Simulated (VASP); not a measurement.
Wanted: the native input for a VASP 6.6.1 run.

* Task: single point
* Functional: PBE
* Potentials or basis: VASP PAW PBE potentials, release 64 (Dy_3, H), 4f in core
* Cutoff: 500 eV
* k mesh: 6 × 6 × 2
* Occupations: gaussian, width 0.2 eV
* Spin: no spin polarisation
* Dipole correction: no
* Mended: yes
* Further INCAR settings: ALGO = Normal; EDIFF = 1e-06; NBANDS = 28

The structure of Dy2H lies in POSCAR:

```
Dy2H
1.0
    3.6143299282      0.0018866198      0.0001165975
   -1.8055204444      3.1284535199      0.0002697844
    0.0003836014      0.0010115373     11.1327208124
Dy H
4 2
Direct
    0.3332019986      0.6666270191      0.1220432634
    0.3330907910      0.6665434755      0.6220591304
    0.6667557412      0.3333617290      0.3779606407
    0.6668249964      0.3334691344      0.8779451108
    0.9999945362      0.9998842337      0.5000240382
    0.0001319366      0.0001144084     -0.0000321834
```

These files were run (other wordings do the same):

INCAR

```
PREC     = Accurate       # precision mode
ENCUT    = 500            # plane-wave cutoff, eV
EDIFF    = 1E-6           # SCF threshold, eV
ISMEAR   = 0              # smearing method
SIGMA    = 0.2            # smearing width, eV
LREAL    = False          # projectors in reciprocal space
LASPH    = True           # aspherical terms in the spheres
NELM     = 200            # most SCF steps
ALGO     = Normal         # electronic algorithm
ISIF     = 2              # what is computed and relaxed
LWAVE    = False          # write WAVECAR
LCHARG   = False          # write CHGCAR
GGA      = PE             # functional
NBANDS   = 28             # bands
GGA_COMPAT= False        
LMAXMIX  = 6              # l up to which the mixer works
```

KPOINTS

```
Automatic mesh
0
Gamma
  6 6 2
```

Potentials or basis: VASP PAW PBE potentials, release 64 (Dy_3, H), 4f in core.

Launch:

```bash
$ cat potpaw_PBE.64/Dy_3/POTCAR potpaw_PBE.64/H/POTCAR > POTCAR
$ mpirun -np 1 vasp_std > vasp.out
```

Results of the run:

```yaml
Pressure: 0.4 GPa
Band_gap_on_the_k_mesh: zero (bands 19 and 20 overlap by 1.89 eV)
```

Caveat: spin-orbit coupling is left out, which moves the levels of the heavy elements; the 4f electrons are frozen in the core, so they carry no moment and show no levels.

Wall time 60 s on 1 thread of Intel(R) Xeon(R) 6975P-C (Granite Rapids), with other jobs on the host, peak memory 0.29 GiB.
